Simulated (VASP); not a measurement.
Wanted: the native input for a VASP 6.6.1 run.

```yaml
Task: relaxation of shape and atoms at fixed volume
Functional: r2SCAN
Dispersion: rVV10
Potentials_or_basis: VASP PAW PBE potentials, release 64 (Zr_sv, B)
Cutoff: 600 eV
k_mesh: 8 × 8 × 8
Occupations: gaussian, width 0.05 eV
Spin: no spin polarisation
Dipole_correction: no
Further_INCAR_settings: ALGO = Normal; EDIFF = 1e-06; IBRION = 2; EDIFFG = -0.02; NSW = 60; ISIF = 4
```

ZrB2:

```
Zr B
1.0
     3.16322    0.00000    0.00000
    -1.58161    2.73943    0.00000
     0.00000    0.00000    3.52397
Zr B
1 2
Cartesian
  0.0000 0.0000 0.0000
  0.0000 1.8263 1.7620
  1.5816 0.9131 1.7620
```

The input as run:

POSCAR

```
ZrB2
1.0
    3.1632195451      0.0000000000      0.0000000000
   -1.5816097725      2.7394284838      0.0000000000
    0.0000000000      0.0000000000      3.5239748476
Zr B
1 2
Direct
    0.0000000000      0.0000000000      0.0000000000
    0.3333333333      0.6666666667      0.5000000000
    0.6666666667      0.3333333333      0.5000000000
```

INCAR.step1

```
  ALGO = Normal
  EDIFF = 1E-4
  ENCUT = 600
  GGA = PE
  ISMEAR = 0
  LASPH = T
  LCHARG = F
  LREAL = F
  LWAVE = T
  NELM = 80
  PREC = Accurate
  SIGMA = 0.05
```

INCAR.step2

```
  ALGO = Normal
  BPARAM = 11.95
  CPARAM = 0.0093
  EDIFF = 1E-6
  EDIFFG = -0.02
  ENCUT = 600
  IBRION = 2
  ISIF = 4
  ISMEAR = 0
  ISTART = 1
  IVDW_NL = 2
  LASPH = T
  LCHARG = F
  LMIXTAU = T
  LREAL = F
  LUSE_VDW = T
  LWAVE = F
  METAGGA = R2SCAN
  NELM = 80
  NSW = 60
  PREC = Accurate
  SIGMA = 0.05
```

KPOINTS

```
k-points
0
Gamma
  8 8 8
```

Potentials or basis: VASP PAW PBE potentials, release 64 (Zr_sv, B).

Launch:

```bash
$ cat potpaw_PBE.64/Zr_sv/POTCAR potpaw_PBE.64/B/POTCAR > POTCAR
$ cp INCAR.step1 INCAR
$ mpirun -np 1 vasp_std > vasp.out
$ cp INCAR.step2 INCAR
$ mpirun -np 1 vasp_std > vasp.out
```

Results of the run:

```json
{
  "Energy gained by relaxing": "0.1 meV/atom",
  "Ionic steps": "2",
  "Pressure after relaxing": "1.8 GPa",
  "Band gap on the k mesh": "zero (bands 9 and 10 overlap by 0.67 eV)"
}
```

Caveat: the PAW data sets were made with another functional, which shifts forces and pressure a little.

It took 2.7 min on 1 thread of Oxide Virtual Turin-like Processor, on a shared host, peak memory 0.24 GiB.
